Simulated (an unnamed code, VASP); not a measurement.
**CaAl4O: VASP beside the unnamed code**

```xyz
6
Lattice="2.7792 -4.1330 0.0000 2.7792 4.1330 0.0000 0.0000 0.0000 4.6643" Properties=species:S:1:pos:R:3 pbc="T T T"
Ca    0.0000    0.0000    0.0000
Al    2.7792   -1.2818    0.0000
Al    2.7792    1.2818    0.0000
Al    1.3896   -2.0665    2.3321
Al    1.3896    2.0665    2.3321
O     2.7792    0.0000    2.3321
```

Change from the starting cell: species swapped into the HoAlNi4 type (Cmmm, No. 65).

Alike in both runs: functional PBE; k mesh 8 × 8 × 8; occupations gaussian, width 0.1 eV; no spin polarisation.

The unnamed code relaxed the structure, and its values are those at the end. VASP's run is a single point on that final structure, the one shown.

```csv
,VASP,unnamed code
version,VASP 6.6.1,unnamed code
potentials or method,"VASP PAW PBE potentials, release 64 (Ca_sv, Al, O)","scalar-relativistic, plane waves, PAW"
plane-wave cutoff (eV),520,420
valence electrons in the cell,28,28
```

|  | VASP | unnamed code | unnamed code less VASP |
| --- | --- | --- | --- |
| gap on the k mesh at the Fermi level (eV) | none | none | - |
| pressure (GPa) | 0.0 | 0.0 | -0.01 |

A gap of «none» marks a metal or a gap that the smearing closes.

Cost of the runs:

- unnamed code: 174 s of wall time on 1 thread of an Intel Xeon at 2.5 GHz (Skylake/Cascade Lake), started by `dft run input.yaml --threads 1 --pin off --max-ram 2560MiB --backend cpu --events-out ev --progress --plain --runs-dir out`.

Each time is that of a single run on a shared host, so it is rough. The unnamed code's time covers its whole relaxation, of 6 steps. The unnamed code was a development build. These times show the scale of the cost.
